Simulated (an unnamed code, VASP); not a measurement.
# Two plane-wave programs on Mg

```xyz
1
Lattice="-1.7796 1.7796 1.7804 1.7796 -1.7796 1.7804 1.7796 1.7796 -1.7804" Properties=species:S:1:pos:R:3 pbc="T T T"
Mg    0.0000    0.0000    0.0000
```

Alike in both runs: functional r2SCAN; k mesh 16 × 16 × 16; occupations fermi-dirac, width 0.15 eV; no spin polarisation.

The unnamed code relaxed the structure, and its values are those at the end. VASP's run is a single point on that final structure, the one shown.

|  | VASP | unnamed code |
| --- | --- | --- |
| version | VASP 6.6.1 | unnamed code |
| potentials or method | VASP PAW PBE potentials, release 64 (Mg) | scalar-relativistic, plane waves, PAW |
| plane-wave cutoff (eV) | 520 | 500 |
| valence electrons in the cell | 2 | 10 |

|  | VASP | unnamed code | unnamed code less VASP |
| --- | --- | --- | --- |
| gap on the k mesh at the Fermi level (eV) | none | none | - |
| pressure (GPa) | -0.3 | 0.0 | +0.27 |

VASP's potentials were made for PBE, not for r2SCAN. A gap of «none» marks a metal or a gap that the smearing closes. With one functional, cell and mesh, what is left measures potentials, basis and numerics. VASP's potentials hold 2 valence electrons a cell and the unnamed code's 10, so a difference there can come from the potentials and not from the codes.
